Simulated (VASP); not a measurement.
# TiTe (Pm-3m) in VASP: single point with PBE

Aim: the single point of TiTe with PBE.

Program: VASP 6.6.1. These are calculated values, not measurements. Logs are shortened: lines on timing, memory, paths and dates and some standing lists are left out, and cuts for length are marked.

### Step 1. The cell of the first run

The structure is cubic, space group Pm-3m (No. 221). The conventional cell has a = 3.716 Å, b = 3.716 Å, c = 3.716 Å, α = 90.00°, β = 90.00°, γ = 90.00°. Within 4.2 Å of Ti (site symmetry m-3m) lie 8 Te at 3.22 Å and 6 Ti at 3.72 Å. Te (site symmetry m-3m) has 8 Ti at 3.22 Å and 6 Te at 3.72 Å within 4.2 Å.

### Step 2. Single point, PBE

Contents of INCAR:

```
  ALGO = Normal
  EDIFF = 1E-6
  ENCUT = 520
  GGA = PE
  ISIF = 2
  ISMEAR = 0
  LASPH = T
  LCHARG = F
  LREAL = F
  LWAVE = F
  NBANDS = 16
  NELM = 80
  PREC = Accurate
  SIGMA = 0.1
```

Contents of KPOINTS:

```
k-points
0
Gamma
  6 6 6
```

Contents of POSCAR:

```
TiTe
1.0
    3.7160723400      0.0000000000      0.0000000000
    0.0000000000      3.7160723400      0.0000000000
    0.0000000000      0.0000000000      3.7160723400
Ti Te
1 1
Direct
    0.0000000000      0.0000000000      0.0000000000
    0.5000000000      0.5000000000      0.5000000000
```

Potentials or basis: VASP PAW PBE potentials, release 64 (Ti_sv, Te).

The run is started by

```
$ cat potpaw_PBE.64/Ti_sv/POTCAR potpaw_PBE.64/Te/POTCAR > POTCAR
$ mpirun -np 1 vasp_std > vasp.out
```

OUTCAR:

```text
EDIFF = 1E-6
   ENCUT = 520
   GGA = PE
   ISIF = 2
   ISMEAR = 0
   LASPH = T
   LREAL = F
   NELM = 80
   PREC = Accurate

 ion  position               nearest neighbor table
   1  0.000  0.000  0.000-   2 3.22   2 3.22   2 3.22   2 3.22   2 3.22   2 3.22   2 3.22   2 3.22

   2  0.500  0.500  0.500-   1 3.22   1 3.22   1 3.22   1 3.22   1 3.22   1 3.22   1 3.22   1 3.22

  LATTYP: Found a simple cubic cell.
 ALAT       =     3.7160723400

  Lattice vectors:

 A1 = (   3.7160723400,   0.0000000000,   0.0000000000)
 A2 = (   0.0000000000,   3.7160723400,   0.0000000000)
 A3 = (   0.0000000000,   0.0000000000,   3.7160723400)

Analysis of symmetry for initial positions (statically):
=====================================================================
 Subroutine PRICEL returns:
 Original cell was already a primitive cell.

 Routine SETGRP: Setting up the symmetry group for a
 simple cubic supercell.

 Subroutine GETGRP returns: Found 48 space group operations
 (whereof 48 operations were pure point group operations)
 out of a pool of 48 trial point group operations.

The static configuration has the point symmetry O_h .

Analysis of symmetry for dynamics (positions and initial velocities):
=====================================================================
 Subroutine PRICEL returns:
 Original cell was already a primitive cell.

 Routine SETGRP: Setting up the symmetry group for a
 simple cubic supercell.

 Subroutine GETGRP returns: Found 48 space group operations
 (whereof 48 operations were pure point group operations)
 out of a pool of 48 trial point group operations.

The dynamic configuration has the point symmetry O_h .

 Subroutine INISYM returns: Found 48 space group operations
 (whereof 48 operations are pure point group operations),
 and found     1 'primitive' translations

----------------------------------------------------------------------------------------

                                     Primitive cell

  volume of cell :      51.3160

  direct lattice vectors                    reciprocal lattice vectors
     3.716072340  0.000000000  0.000000000     0.269101328  0.000000000  0.000000000
     0.000000000  3.716072340  0.000000000     0.000000000  0.269101328  0.000000000
     0.000000000  0.000000000  3.716072340     0.000000000  0.000000000  0.269101328

  length of vectors
     3.716072340  3.716072340  3.716072340     0.269101328  0.269101328  0.269101328

  position of ions in fractional coordinates (direct lattice)
     0.000000000  0.000000000  0.000000000
     0.500000000  0.500000000  0.500000000

  ion indices of the primitive-cell ions
   primitive index   ion index
                 1           1
                 2           2

----------------------------------------------------------------------------------------

 KPOINTS: k-points

Automatic generation of k-mesh.
 Grid dimensions read from file:
 generate k-points for:    6    6    6

 Generating k-lattice:

  Cartesian coordinates                     Fractional coordinates (reciprocal lattice)
     0.044850221  0.000000000  0.000000000     0.166666667  0.000000000  0.000000000
     0.000000000  0.044850221  0.000000000     0.000000000  0.166666667  0.000000000
     0.000000000  0.000000000  0.044850221     0.000000000  0.000000000  0.166666667

  Length of vectors
     0.044850221  0.044850221  0.044850221

  Shift w.r.t. Gamma in fractional coordinates (k-lattice)
     0.000000000  0.000000000  0.000000000

 Subroutine IBZKPT returns following result:
 ===========================================

 Found     20 irreducible k-points:

 Following reciprocal coordinates:
            Coordinates               Weight
  0.000000  0.000000  0.000000      1.000000
  0.166667  0.000000  0.000000      6.000000
  0.333333  0.000000  0.000000      6.000000
  0.500000  0.000000  0.000000      3.000000
  0.166667  0.166667  0.000000     12.000000
  0.333333  0.166667  0.000000     24.000000
[... 12 lines left out ...]
  0.500000  0.500000  0.333333      6.000000
  0.500000  0.500000  0.500000      1.000000
   k-points           NKPTS =     20   k-points in BZ     NKDIM =     20   number of bands    NBANDS=     16
   number of dos      NEDOS =    301   number of ions     NIONS =      2
   total plane-waves  NPLWV =  21952
   dimension x,y,z NGX =    28 NGY =   28 NGZ =   28
   dimension x,y,z NGXF=    56 NGYF=   56 NGZF=   56
   ions per type =               1   1
   NGX,Y,Z   is equivalent  to a cutoff of  12.53, 12.53, 12.53 a.u.
   NGXF,Y,Z  is equivalent  to a cutoff of  25.05, 25.05, 25.05 a.u.
 SYSTEM =  unknown system
   PREC   = accura    normal or accurate (medium, high low for compatibility)
   ISTART =      0    job   : 0-new  1-cont  2-samecut
   ICHARG =      2    charge: 1-file 2-atom 10-const
   ISPIN  =      1    spin polarized calculation?
   LNONCOLLINEAR =      F non collinear calculations
   LSORBIT =      F    spin-orbit coupling
   LASPH  =      T    aspherical Exc in radial PAW
   ENCUT  =  520.0 eV  38.22 Ry    6.18 a.u.   6.91  6.91  6.91*2*pi/ulx,y,z
   NELM   =     80;   NELMIN=  2; NELMDL= -5     # of ELM steps
   EDIFF  = 0.1E-05   stopping-criterion for ELM
   LREAL  =      F    real-space projection
   EDIFFG = 0.1E-04   stopping-criterion for IOM
   NSW    =      0    number of steps for IOM
   IBRION =     -1    ionic relax: 0-MD 1-quasi-New 2-CG
   NFREE  =      0    steps in history (QN), initial steepest desc. (CG)
   ISIF   =      2    stress and relaxation
   ISYM   =      2    0-nonsym 1-usesym 2-fastsym
   POTIM  = 0.5000    time-step for ionic-motion
   TEBEG  =    0.0;   TEEND  =   0.0 temperature during run
   PSTRESS=    0.0 pullay stress
   NELECT =      18.0000    total number of electrons
   NUPDOWN=      -1.0000    fix difference up-down
   EMIN   =  10.00;   EMAX   =-10.00  energy-range for DOS
   EFERMI =   0.00;   METHOD = LEGACY
   ISMEAR =     0;   SIGMA  =   0.10  broadening in eV -4-tet -1-fermi 0-gaus
   EFERMI_NEDOS =   21; number of points for ismear=-14 and -15
   IALGO  =     38    algorithm
   IMIX   =      4    mixing-type and parameters
     AMIX     =   0.40;   BMIX     =  1.00
     AMIX_MAG =   1.60;   BMIX_MAG =  1.00
  volume/ion in A,a.u.               =      25.66       173.15
  Fermi-wavevector in a.u.,A,eV,Ry     =   1.154556  2.181794 18.136546  1.332999
  Thomas-Fermi vector in A             =   2.291191
   LORBIT       =      0    0 simple, 1 ext, 2 COOP (PROOUT), +10 PAW based schemes
   GGA     = PE    functional components
   LHFCALC =     F    Hartree Fock is set to
   AEXX    =    0.0000 exact exchange contribution
   IVDW    =     0    specifies the selected vdW correction
   LEPSILON=     F    determine dielectric tensor
   LRPA    =     F    only Hartree local field effects (RPA)
 non-spin polarized calculation
 Gauss-broadening in eV      SIGMA  =   0.10
  energy-cutoff  :      520.00
  volume of cell :       51.32
 maximum number of plane-waves:      1409
 NGX is ok and might be reduce to    28
   NGX = 13   NGY = 13   NGZ = 13

 number of electron      17.9999993 magnetization

 Free energy of the ion-electron system (eV)
  ---------------------------------------------------
  ext. energy  EPLUGINS =         0.00000000
  ---------------------------------------------------
  free energy    TOTEN  =       -11.26475811 eV

  energy without entropy =      -11.25742601  energy(sigma->0) =      -11.26109206

 E-fermi :   7.4690     XC(G=0): -10.1205

 val. band max:        7.4602521615   @ k =   0.5000   0.5000   0.3333
 cond. band min:       7.5477946781   @ k =   0.3333   0.3333   0.3333
 fundamental gap:      0.0875425167
 Fermi energy:         7.4690302770

 k-point     1 :       0.0000    0.0000    0.0000
  band No.  band energies     occupation
      1     -50.3569      2.00000
      2     -26.5880      2.00000
      3     -26.5880      2.00000
      4     -26.5880      2.00000
      5      -5.2465      2.00000
      6       6.2640      2.00000
[... 8 lines left out ...]
     15      13.5119      0.00000
     16      13.5119      0.00000

 k-point     2 :       0.1667    0.0000    0.0000
  band No.  band energies     occupation
      1     -50.3565      2.00000
      2     -26.5950      2.00000
      3     -26.5874      2.00000
      4     -26.5874      2.00000
      5      -5.0476      2.00000
      6       4.2330      2.00000
[... 8 lines left out ...]
     15      13.3385      0.00000
     16      14.4289      0.00000

 k-point     3 :       0.3333    0.0000    0.0000
  band No.  band energies     occupation
      1     -50.3557      2.00000
      2     -26.6090      2.00000
      3     -26.5861      2.00000
      4     -26.5861      2.00000
      5      -4.5710      2.00000
      6       2.2117      2.00000
[... 8 lines left out ...]
     15      12.9382      0.00000
     16      14.6424      0.00000

 k-point     4 :       0.5000    0.0000    0.0000
  band No.  band energies     occupation
      1     -50.3554      2.00000
      2     -26.6160      2.00000
      3     -26.5855      2.00000
      4     -26.5855      2.00000
      5      -4.2710      2.00000
      6       1.3658      2.00000
[... 8 lines left out ...]
     15      12.7111      0.00000
     16      13.6380      0.00000

 k-point     5 :       0.1667    0.1667    0.0000
  band No.  band energies     occupation
      1     -50.3561      2.00000
      2     -26.5946      2.00000
      3     -26.5941      2.00000
      4     -26.5868      2.00000
      5      -4.8574      2.00000
      6       4.1976      2.00000
[... 8 lines left out ...]
     15      13.9714      0.00000
     16      14.7304      0.00000

 k-point     6 :       0.3333    0.1667    0.0000
  band No.  band energies     occupation
      1     -50.3554      2.00000
      2     -26.6082      2.00000
      3     -26.5929      2.00000
      4     -26.5856      2.00000
      5      -4.4053      2.00000
      6       2.4434      2.00000
[... 8 lines left out ...]
     15      12.6539      0.00000
     16      14.2068      0.00000

 k-point     7 :       0.5000    0.1667    0.0000
  band No.  band energies     occupation
      1     -50.3550      2.00000
      2     -26.6152      2.00000
      3     -26.5923      2.00000
      4     -26.5849      2.00000
      5      -4.1243      2.00000
      6       1.6381      2.00000
[... 8 lines left out ...]
     15      12.2608      0.00000
     16      14.2242      0.00000

 k-point     8 :       0.3333    0.3333    0.0000
  band No.  band energies     occupation
      1     -50.3546      2.00000
      2     -26.6068      2.00000
      3     -26.6064      2.00000
      4     -26.5845      2.00000
      5      -4.0194      2.00000
      6       2.8543      2.00000
[... 8 lines left out ...]
     15      13.0368      0.00000
     16      15.4763      0.00000

 k-point     9 :       0.5000    0.3333    0.0000
  band No.  band energies     occupation
      1     -50.3542      2.00000
      2     -26.6134      2.00000
      3     -26.6058      2.00000
      4     -26.5839      2.00000
      5      -3.7872      2.00000
      6       2.3393      2.00000
[... 8 lines left out ...]
     15      13.4395      0.00000
     16      15.0777      0.00000
[... 96 lines left out ...]
 k-point    15 :       0.5000    0.3333    0.1667
  band No.  band energies     occupation
      1     -50.3538      2.00000
      2     -26.6126      2.00000
      3     -26.6051      2.00000
      4     -26.5905      2.00000
      5      -3.6176      2.00000
      6       2.4944      2.00000
[... 8 lines left out ...]
     15      12.6641      0.00000
     16      13.2012      0.00000

 k-point    16 :       0.5000    0.5000    0.1667
  band No.  band energies     occupation
      1     -50.3535      2.00000
      2     -26.6117      2.00000
      3     -26.6117      2.00000
      4     -26.5899      2.00000
      5      -3.4073      2.00000
      6       2.9090      2.00000
[... 8 lines left out ...]
     15      13.0638      0.00000
     16      13.0638      0.00000

 k-point    17 :       0.3333    0.3333    0.3333
  band No.  band energies     occupation
      1     -50.3535      2.00000
      2     -26.6048      2.00000
      3     -26.6041      2.00000
      4     -26.6041      2.00000
      5      -3.4581      2.00000
      6       3.5091      2.00000
[... 8 lines left out ...]
     15      11.6718      0.00000
     16      11.6719      0.00000

 k-point    18 :       0.5000    0.3333    0.3333
  band No.  band energies     occupation
      1     -50.3531      2.00000
      2     -26.6109      2.00000
      3     -26.6038      2.00000
      4     -26.6033      2.00000
      5      -3.2195      2.00000
      6       2.8315      2.00000
[... 8 lines left out ...]
     15      10.4918      0.00000
     16      11.6891      0.00000

 k-point    19 :       0.5000    0.5000    0.3333
  band No.  band energies     occupation
      1     -50.3527      2.00000
      2     -26.6101      2.00000
      3     -26.6101      2.00000
      4     -26.6028      2.00000
      5      -2.9772      2.00000
      6       3.0161      2.00000
[... 8 lines left out ...]
     15      10.9786      0.00000
     16      10.9786      0.00000

 k-point    20 :       0.5000    0.5000    0.5000
  band No.  band energies     occupation
      1     -50.3524      2.00000
      2     -26.6093      2.00000
      3     -26.6093      2.00000
      4     -26.6093      2.00000
      5      -2.7104      2.00000
      6       3.0687      2.00000
[... 8 lines left out ...]
     15       9.6824      0.00000
     16       9.6824      0.00000

------------------------ aborting loop because EDIFF is reached ----------------------------------------

  FORCE on cell =-STRESS in cart. coord.  units (eV):
  Direction    XX          YY          ZZ          XY          YZ          ZX
  --------------------------------------------------------------------------------------
  -------------------------------------------------------------------------------------
  Total       -4.2450243     -4.2450243     -4.2450243      0.0000000     -0.0000000      0.0000000
  in kB     -132.5373504   -132.5373504   -132.5373504      0.0000000     -0.0000000      0.0000000
  external PRESSURE =    -132.5373504 kB  Pullay stress =       0.0000000 kB

 VOLUME and BASIS-vectors are now :
 -----------------------------------------------------------------------------
  energy-cutoff  :      520.00
  volume of cell :       51.32
      direct lattice vectors                 reciprocal lattice vectors
     3.716072340  0.000000000  0.000000000     0.269101328  0.000000000  0.000000000
     0.000000000  3.716072340  0.000000000     0.000000000  0.269101328  0.000000000
     0.000000000  0.000000000  3.716072340     0.000000000  0.000000000  0.269101328

 POSITION                                       TOTAL-FORCE (eV/Angst)
 -----------------------------------------------------------------------------------
      0.00000      0.00000      0.00000         0.000000      0.000000      0.000000
      1.85804      1.85804      1.85804         0.000000      0.000000      0.000000
 -----------------------------------------------------------------------------------
    total drift:                               -0.000000      0.000000     -0.000000

  FREE ENERGIE OF THE ION-ELECTRON SYSTEM (eV)
  ---------------------------------------------------
  free  energy   TOTEN  =       -11.2647581125 eV

  energy  without entropy=      -11.2574260121  energy(sigma->0) =      -11.26109206
```

It took 18 s on 1 thread of Intel Xeon Platinum 8488C (Sapphire Rapids), shared host; peak memory 0.16 GiB.

Results:

| Quantity | Value |
| --- | --- |
| Free energy | -11.2648 eV |
| Pressure | -13.3 GPa |
| Band gap on the k mesh | zero (band 9 reaches 8.64 eV, above the bottom of band 10 at 6.42 eV) |

Caveat: spin-orbit coupling is left out, which moves the levels of the heavy elements.
